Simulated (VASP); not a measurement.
The system is In2Te2O.

```xyz
5
Lattice="4.5218 0.0000 0.0000 -2.2609 3.9160 0.0000 0.0000 0.0000 7.7617" Properties=species:S:1:pos:R:3 pbc="T T T"
In    0.0000    2.6106    6.4815
In    0.0000    2.6106    1.2802
Te    0.0000    0.0000    3.8809
Te    0.0000    2.6106    3.8809
O     2.2609    1.3053    0.0000
```

The cell was generated, and may not be a known phase.

| Item | Value |
| --- | --- |
| Program | VASP 6.6.1 |
| Task | relaxation of cell and atoms |
| Functional | PBE |
| Potentials or basis | VASP PAW PBE potentials, release 64 (In_d, Te, O) |
| Cutoff | 600 eV |
| k mesh | 3 × 3 × 2 |
| Occupations | gaussian, width 0.15 eV |
| Spin | no spin polarisation |

At the start: pressure 16.2 GPa; volume 27.49 Å³/atom.

Where does the relaxation end?

Over 11 steps the energy falls by 407.0 meV/atom and the volume is 39.34 Å³/atom (+43.1 %); space group P-6m2 (No. 187, to 0.1 Å) before and after.

Step by step:
| step | energy change (eV) | largest force (eV/Å) | pressure (GPa) | volume (Å³) |
| --- | --- | --- | --- | --- |
| 1 | 0.0000 | 1.9943 | 16.24 | 137.44 |
| 2 | -1.9514 | 0.3547 | -1.11 | 200.52 |
| 3 | -1.9910 | 0.1435 | 0.25 | 186.32 |
| 4 | -1.9933 | 0.1997 | -0.12 | 189.53 |
| 5 | -1.9933 | 0.1798 | 0.01 | 188.38 |
| 6 | -2.0188 | 0.0001 | 0.25 | 188.35 |
| 7 | -2.0224 | 0.0797 | 0.39 | 188.31 |
| 8 | -2.0224 | 0.0897 | 0.41 | 188.30 |
| 9 | -2.0286 | 0.0806 | 0.16 | 191.15 |
| 10 | -2.0312 | 0.0839 | -0.18 | 195.54 |
| 11 | -2.0352 | 0.0727 | -0.11 | 196.69 |

Final structure:
```xyz
5
Lattice="4.9350 0.0000 0.0000 -2.4675 4.2738 0.0000 0.0000 0.0000 9.3258" Properties=species:S:1:pos:R:3 pbc="T T T"
In    0.0000    2.8492    7.8881
In    0.0000    2.8492    1.4377
Te    0.0000    0.0000    4.6629
Te    0.0000    2.8492    4.6629
O     2.4675    1.4246    0.0000
```

Caveat: the k points lie up to 0.49 Å⁻¹ apart in the final cell; the volume moved by over 15 % at a fixed basis, so the end points are rough; the relaxation stopped at a loose force limit of 0.08 eV/Å, so its end isn't a converged minimum.

Run time: the PBE cell relaxation behind this (5 atoms in its input) needed 7.9 min on one MPI rank of Intel Xeon 8481C. The command was `mpirun -np 1 vasp_std > vasp.out`. The host was shared with other jobs.
